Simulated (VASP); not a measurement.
Crystal: ErAgC.

```xyz
3
Lattice="4.1576 0.0000 0.0000 -2.0788 3.6006 0.0000 0.0000 0.0000 4.1680" Properties=species:S:1:pos:R:3 pbc="T T T"
Er    2.0788    1.2002    0.0000
Ag    0.0000    2.4004    2.0840
C     0.0000    0.0000    2.0840
```

The cell was generated, and may not be a known phase.

- Program: VASP 6.6.1
- Task: relaxation of cell and atoms
- Functional: PBE
- Potentials or basis: VASP PAW PBE potentials, release 64 (Er, Ag, C)
- Cutoff: 800 eV
- k mesh: 6 × 6 × 4
- Occupations: gaussian, width 0.1 eV
- Spin: no spin polarisation

At the start: pressure -12.3 GPa; volume 20.80 Å³/atom.

Q: How do energy, volume and symmetry change on relaxing?

A: Over 6 steps the energy falls by 198.9 meV/atom and the volume is 16.68 Å³/atom (-19.8 %); space group P-6m2 (No. 187, to 0.1 Å) before and after.

The path:
```tsv
step	energy change (eV)	largest force (eV/Å)	pressure (GPa)	volume (Å³)
1	0.0000	0.0000	-12.34	62.39
2	-0.5797	0.0000	2.32	49.02
3	-0.5885	0.0000	-0.04	50.16
4	-0.5882	0.0000	-0.47	50.39
5	-0.5935	0.0000	-0.43	50.25
6	-0.5968	0.0000	-0.33	50.04
```

Final structure:
```
Er Ag C
1.0
     3.88767    0.00000    0.00000
    -1.94383    3.36682    0.00000
     0.00000    0.00000    3.82293
Er Ag C
1 1 1
Direct
  0.66667 0.33333 0.00000
  0.33333 0.66667 0.50000
  0.00000 0.00000 0.50000
```

Caveat: the k points lie up to 0.41 Å⁻¹ apart in the final cell, too coarse for converged energies and pressures of a metal; the volume moved by over 15 % at a fixed basis, so the end points are rough; semilocal functionals describe open f shells poorly, which spoils levels, moments and volumes.

Run time: the PBE cell relaxation behind this (3 atoms in its input) took 21 min of wall time on 4 MPI ranks of Intel Xeon Platinum 8259CL (Skylake/Cascade Lake). Command: `mpirun -np 4 vasp_std > vasp.out`. The host was shared with other jobs.
